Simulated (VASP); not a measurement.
The system is PtSeO, a slab with vacuum.

```
Pt O Se
1.0
     3.43791    0.00000    0.00000
    -1.71896    2.97732    0.00000
     0.00000    0.00000   29.29638
Pt O Se
1 1 1
Direct
  0.00000 0.00000 0.31146
  0.33333 0.66667 0.34347
  0.66667 0.33333 0.26669
```

Base run:

- Program: VASP 6.6.1
- Functional: PBE
- Potentials or basis: VASP PAW PBE potentials, release 64 (Pt, O, Se)
- Cutoff: 520 eV
- k mesh: 6 × 6 × 1
- Occupations: gaussian, width 0.01 eV
- Spin: no spin polarisation

Its results: band gap on the k mesh 0.82 eV, indirect (least direct gap 1.19 eV); largest force 0.338 eV/Å.

The run is repeated on the same cell with these changes: functional from PBE to r2SCAN. What comes out?

Band gap on the k mesh 1.01 eV, indirect (least direct gap 1.42 eV); largest force 0.043 eV/Å.

r2SCAN gives the wider gap, since meta-GGAs in the generalised Kohn-Sham scheme recover part of the derivative discontinuity.

Caveats: spin-orbit coupling is left out, which moves the levels of the heavy elements; the PAW data sets were made with another functional, which shifts forces and pressure a little (some runs).

A k mesh can miss the band edges.

Wall time of the runs with 3 atoms in the input: PBE single point, 76 s; r2SCAN single point, 4.5 min. They ran on one MPI rank of Intel Xeon Platinum 8375C (Ice Lake). Launch command: `mpirun -np 1 vasp_std > vasp.out`. The times give a sense of scale, and aren't a controlled comparison. The hosts were shared with other jobs.
